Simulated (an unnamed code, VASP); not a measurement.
## SrZrO2: VASP beside the unnamed code

```xyz
8
Lattice="3.5800 -4.9633 0.0000 3.5800 4.9633 0.0000 0.0000 0.0000 3.3335" Properties=species:S:1:pos:R:3 pbc="T T T"
Sr    1.7900    2.4817    0.0000
Sr    1.7900   -2.4817    0.0000
Zr    3.5800    0.0000    1.6667
Zr    0.0000    0.0000    1.6667
O     3.5800   -2.9713    1.6667
O     4.8631    0.0000    0.0000
O     2.2968    0.0000    0.0000
O     3.5800    2.9713    1.6667
```

Change from the starting cell: species swapped into the CaCuO2 type (Cmmm, No. 65).

Alike in both runs: task relaxation of cell and atoms; functional PBE; k mesh 2 × 2 × 4; occupations gaussian, width 0.15 eV; no spin polarisation.

|  | VASP | unnamed code |
| --- | --- | --- |
| version | VASP 6.6.1 | unnamed code |
| potentials or method | VASP PAW PBE potentials, release 64 (Sr_sv, Zr_sv, O) | scalar-relativistic, plane waves, PAW |
| plane-wave cutoff (eV) | 600 | 420 |
| valence electrons in the cell | 68 | 68 |

VASP gave:

- gap on the k mesh at the Fermi level, each at its own relaxed structure (eV): none
- relaxed volume (Å³/atom): 16.08
- relaxed length of the cell vector where the two differ most in proportion (Å): 6.942

Estimate the unnamed code's values.

gap on the k mesh at the Fermi level, each at its own relaxed structure (eV): none; relaxed volume (Å³/atom): 16.09; relaxed length of the cell vector where the two differ most in proportion (Å): 6.971.

A gap of «none» marks a metal or a gap that the smearing closes.

The k mesh is coarse, so the values compare programs but aren't converged.

Cost of the runs:

|  | VASP | unnamed code |
| --- | --- | --- |
| wall time | not given | 87 s |
| run on | 1 core | 1 thread |
| processor | Intel Xeon 8259CL | Intel Xeon at 2.5 GHz (Skylake/Cascade Lake) |
| launch command | `mpirun -np 1 vasp_std > vasp.out` | `dft run input.yaml --threads 1 --pin off --max-ram 2560MiB --backend cpu --events-out ev --progress --plain --runs-dir out` |

Each time is that of a single run on a shared host, so it is rough. The unnamed code's time covers its whole relaxation, of 13 steps. The unnamed code was a development build.
